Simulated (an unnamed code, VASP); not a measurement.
## Two plane-wave programs on Ti3Pb2O2

```
CELL_PARAMETERS angstrom
5.13261 0.00000 0.00000
-2.56631 4.44497 0.00000
0.00000 0.00000 5.60404
ATOMIC_POSITIONS crystal
Ti 0.33333 0.66667 0.50000
Ti 0.66667 0.33333 0.50000
Ti 0.00000 0.00000 0.00000
Pb 0.33333 0.66667 0.00000
Pb 0.66667 0.33333 0.00000
O 0.00000 0.00000 0.65184
O 0.00000 0.00000 0.34816
```

Alike in both runs: task relaxation of cell and atoms; functional PBE; k mesh 4 × 4 × 3; occupations gaussian, width 0.2 eV; collinear spin.

```csv
,VASP,unnamed code
version,VASP 6.6.1,unnamed code
potentials or method,"VASP PAW PBE potentials, release 64 (Ti_sv, Pb_d, O), cutoff 600 eV","scalar-relativistic, plane waves, PAW"
valence electrons in the cell,76,76
```

The unnamed code gave:

```
gap on the k mesh at the Fermi level, each at its own relaxed structure (eV) : none
net moment per atom (μB)                                                     : 0.71
size of the moment on the site where the two differ most (μB)                : 1.84
relaxed volume (Å³/atom)                                                     : 20.86
relaxed cell length with the largest relative difference (Å)                 : 5.267
```

Question: What did VASP give for the same quantities?

Answer: gap on the k mesh at the Fermi level, each at its own relaxed structure (eV): none; net moment per atom (μB): 0.72; size of the moment on the site where the two differ most (μB): 1.69; relaxed volume (Å³/atom): 21.10; relaxed cell length with the largest relative difference (Å): 5.288.

Site moments also hang on the region over which each program counts them. A gap of «none» marks a metal or a gap that the smearing closes. The unnamed code's warnings: seeded moment not kept.

The k mesh is coarse, so the values compare programs but aren't converged. Neither program's run includes spin-orbit coupling. Noted on VASP's run: the volume moved by over 15 %.

Time and hardware:

|  | VASP | unnamed code |
| --- | --- | --- |
| wall time | not given | 27 s |
| run on | 1 core | 1 thread |
| processor | Intel Xeon 6975P-C (Granite Rapids) | AMD EPYC 9R45 (Zen 5) |
| launch command | `mpirun -np 1 vasp_std > vasp.out` | `dft run input.yaml --threads 1 --pin off --max-ram 2560MiB --backend cpu --events-out ev --progress --plain --runs-dir out` |

Each run was timed once on a shared host, so it is rough. The unnamed code's time covers its whole relaxation, of 7 steps. The unnamed code was a development build. These times show the scale of the cost.
